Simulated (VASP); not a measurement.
**InP: single point with LDA**

The system is InP.

```
In P
1.0
     0.00000    2.91366    2.91366
     2.91366    0.00000    2.91366
     2.91366    2.91366    0.00000
In P
1 1
Direct
  0.00172 0.00172 0.00172
  0.75000 0.75000 0.75000
```

This cell differs from its parent crystal: atom 1 moved by [0.01, 0.01, 0.01] A.

```json
{
 "Program": "VASP 6.6.1",
 "Task": "single point",
 "Functional": "LDA",
 "Potentials or basis": "VASP PAW LDA potentials, release 64 (In_d, P)",
 "Cutoff": "500 eV",
 "k mesh": "8 × 8 × 8",
 "Occupations": "gaussian, width 0.01 eV",
 "Spin": "no spin polarisation"
}
```

The pressure is 0.0 GPa. The largest force is 0.139 eV/Å. The band gap on the k mesh is 0.57 eV.

Forces in eV/Å, atoms in the order of the input:
```
In  -0.080 -0.080 -0.080
P    0.080  0.080  0.080
```

Stress tensor (GPa, compression positive):
```
 0.00 -0.26 -0.26
-0.26  0.00 -0.26
-0.26 -0.26  0.00
```

Levels at points of the mesh, in eV from the valence-band top:
```csv
k point,band 5,band 6,band 7,band 8,band 9,band 10,band 11,band 12,band 13,band 14
"(0.00, 0.00, 0.00)",-14.10,-11.70,-0.06,-0.06,0.00,0.57,3.90,3.94,3.94,8.33
"(0.50, 0.00, 0.00)",-14.08,-9.89,-5.98,-1.09,-1.02,1.34,4.62,4.73,6.89,9.27
"(0.50, 0.50, 0.50)",-14.08,-9.91,-5.91,-1.05,-1.05,1.30,4.65,4.65,6.87,9.30
"(0.50, 0.50, 0.00)",-14.06,-9.20,-5.97,-2.46,-2.45,1.53,2.09,9.06,9.49,9.52
```

It took 43 s on 1 thread of Intel(R) Xeon(R) Platinum 8259CL CPU @ 2.50GHz (Skylake/Cascade Lake), with other jobs on the host, peak memory 0.18 GiB.

Caveat: the cell differs from its parent crystal (atom 1 moved by [0.01, 0.01, 0.01] A); semilocal functionals underestimate gaps, and a narrow one can read as zero; spin-orbit coupling is left out, which moves the levels of the heavy elements.
